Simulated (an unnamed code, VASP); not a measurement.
## RbNa2: VASP beside the unnamed code

```
CELL_PARAMETERS angstrom
0.00000 4.62102 4.62102
4.62102 0.00000 4.62102
4.62102 4.62102 0.00000
ATOMIC_POSITIONS crystal
Rb 0.00000 0.00000 0.00000
Na 0.25000 0.25000 0.25000
Na 0.75000 0.75000 0.75000
```

Change from the starting cell: species swapped into the Na2Te type (Fm-3m, No. 225).

Alike in both runs: task relaxation of cell and atoms; functional PBE; k mesh 10 × 10 × 10; occupations gaussian, width 0.1 eV; no spin polarisation.

```csv
,VASP,unnamed code
version,VASP 6.6.1,unnamed code
potentials or method,"VASP PAW PBE potentials, release 64 (Rb_sv, Na_pv)","scalar-relativistic, plane waves, PAW"
plane-wave cutoff (eV),600,420
valence electrons in the cell,23,27
```

|  | VASP | unnamed code | unnamed code less VASP |
| --- | --- | --- | --- |
| gap on the k mesh at the Fermi level, each at its own relaxed structure (eV) | none | none | - |
| relaxed volume (Å³/atom) | 66.28 | 65.78 | -0.497 |
| relaxed length of the cell vector where the two differ most in proportion (Å) | 6.552 | 6.535 | -0.0164 |

A gap of «none» marks a metal or a gap that the smearing closes. VASP's potentials hold 23 valence electrons a cell and the unnamed code's 27, so a difference there can come from the potentials and not from the codes.

How long it took:

|  | VASP | unnamed code |
| --- | --- | --- |
| wall time | not given | 33 s |
| run on | 1 core | 1 thread |
| processor | Intel Xeon 8259CL | Arm Neoverse N1 |
| launch command | `mpirun -np 1 vasp_std > vasp.out` | `dft run input.yaml --threads 1 --pin off --max-ram 2560MiB --backend cpu --events-out ev --progress --plain --runs-dir out` |

Each time is that of a single run on a host shared with other jobs, which can slow it. The unnamed code's time covers its whole relaxation, of 2 steps. The unnamed code was a development build. These times show the scale of the cost.
